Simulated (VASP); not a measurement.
The system is CuPd.

```
Cu Pd
1.0
     2.98800    0.00000    0.00000
     0.00000    2.98800    0.00000
     0.00000    0.00000    2.98800
Cu Pd
1 1
Direct
  0.00000 0.00000 0.00000
  0.50000 0.50000 0.50000
```

```yaml
Program: VASP 6.6.1
Task: relaxation of cell and atoms
Functional: LDA
Potentials_or_basis: VASP PAW LDA potentials, release 64 (Cu, Pd)
Cutoff: 600 eV
k_mesh: 6 × 6 × 6
Occupations: gaussian, width 0.1 eV
Spin: no spin polarisation
```

At the start: pressure -9.5 GPa; volume 13.34 Å³/atom.

**Question.** Where does the relaxation end?

**Answer.** Over 3 steps the energy falls by 21.5 meV/atom and the volume is 12.66 Å³/atom (-5.1 %); space group Pm-3m (No. 221, to 0.1 Å) before and after.

The path:
```csv
step,energy change (eV),largest force (eV/Å),pressure (GPa),volume (Å³)
1,0.0000,0.0000,-9.49,26.68
2,0.0265,0.0000,15.27,23.74
3,-0.0430,0.0000,-0.13,25.32
```

Final structure:
```
Cu Pd
1.0
     2.93632    0.00000    0.00000
     0.00000    2.93632    0.00000
     0.00000    0.00000    2.93632
Cu Pd
1 1
Direct
  0.00000 0.00000 0.00000
  0.50000 0.50000 0.50000
```

The LDA cell relaxation behind this (2 atoms in its input) took 27 s on one MPI rank of Intel Xeon 8481C. The command was `mpirun -np 1 vasp_std > vasp.out`. The host was shared with other jobs.
